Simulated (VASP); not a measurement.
Input of a VASP 6.6.1 run:

Contents of INCAR:

```
PREC = Accurate
ENCUT = 600
EDIFF = 1E-8
ISMEAR = -1
SIGMA = 0.05
LREAL = F
LASPH = T
NELM = 60
ALGO = Normal
ISIF = 3
LWAVE = F
LCHARG = F
GGA = PS
IBRION = 6
NFREE = 2
POTIM = 0.015
NSW = 1
```

File KPOINTS:

```
regular mesh
0
Gamma
  6 6 6
```

Contents of POSCAR:

```
InAs
1.0
    0.0000000000      3.0180000000      3.0180000000
    3.0180000000      0.0000000000      3.0180000000
    3.0180000000      3.0180000000      0.0000000000
In As
1 1
Direct
    0.0000000000      0.0000000000      0.0000000000
    0.7500000000      0.7500000000      0.7500000000
```

Potentials or basis: VASP PAW PBE potentials, release 64 (In_d, As).

Launch:

```sh
$ cat potpaw_PBE.64/In_d/POTCAR potpaw_PBE.64/As/POTCAR > POTCAR
$ mpirun -np 1 vasp_std > vasp.out
```

Q: Estimate the elastic constants C11, C12, C44.

A: 85, 53, 33 GPa.

Q: What does it give for the Voigt bulk modulus?

A: 64 GPa.

Q: Predict the highest phonon frequency at Γ, LO-TO splitting left out.

A: 214 cm⁻¹.

Elastic tensor in Voigt notation (GPa, in the Cartesian axes of the cell as first typed):
```
85 53 53  0  0  0
53 85 53  0  0  0
53 53 85  0  0  0
 0  0  0 33  0  0
 0  0  0  0 33  0
 0  0  0  0  0 33
```

On the elastic constants: the cell is under a pressure of 1.7 GPa, the mean of the first three numbers on OUTCAR's first "in kB" line. With IBRION = 6, VASP's tables follow a convention in which the nine constants of the upper-left block (C11, C12, …, C33) lack the cell's pressure, while stability, moduli and sound speeds follow from the slopes of stress against strain, which include it. So 1.7 GPa was added to those nine, and the others, such as C44, are unchanged. That makes C11 85 GPa in place of 83, and the Voigt bulk modulus 64 GPa in place of 62.

Caveat: the cell is under stress, which shifts elastic constants; the PAW data sets were made with another functional, which shifts forces and pressure a little.

Cost: the PBEsol elastic-constant run behind this (2 atoms in its input) took 6.7 min (wall time) on one MPI rank of Intel Xeon 6975P-C (Granite Rapids). The host was shared with other jobs, which can slow a run.
